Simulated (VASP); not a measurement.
# MoSe2: single point with r2SCAN

MoSe2, a slab with vacuum:

```xyz
3
Lattice="3.2857 0.0000 0.0000 -1.6429 2.8455 0.0000 0.0000 0.0000 30.9777" Properties=species:S:1:pos:R:3 pbc="T T T"
Mo    0.0000    1.8970    9.0000
Se    1.6429    0.9485   10.6645
Se    1.6429    0.9485    7.3355
```

This cell differs from its parent crystal: strain -1.0%.

```json
{"Program": "VASP 6.6.1", "Task": "single point", "Functional": "r2SCAN", "Potentials or basis": "VASP PAW PBE potentials, release 64 (Mo_sv, Se)", "Cutoff": "440 eV", "k mesh": "12 × 12 × 1", "Occupations": "gaussian, width 0.01 eV", "Spin": "non-collinear spin, zero start, spin-orbit coupling", "Starting moments": "[[0.0, 0.0, 0.0], [0.0, 0.0, 0.0], [0.0, 0.0, 0.0]] μB", "Dipole correction": "yes", "Further INCAR settings": "ALGO = Normal; EDIFF = 1e-06; NBANDS = 39"}
```

```
Largest force                                         : 0.046 eV/Å
Net moment                                            : 0.00 μB per cell
Valence electrons inside the program's atomic spheres : Mo 12.38; Se 3.92
```

Forces in eV/Å, atoms in the order of the input:
```
Mo   0.000  0.000  0.000
Se   0.000  0.000  0.046
Se   0.000  0.000 -0.046
```

Moments on the atoms (μB; x, y, z):
```
Mo  0.00 0.00 0.00
Se  0.00 0.00 0.00
Se  0.00 0.00 0.00
```

Run time: 93 min on 1 thread of AMD EPYC 9R45 96-Core Processor (Zen 5), with other jobs on the host, peak memory 1.3 GiB.

Caveat: the cell differs from its parent crystal (strain -1.0%); the PAW data sets were made with another functional, which shifts forces and pressure a little.
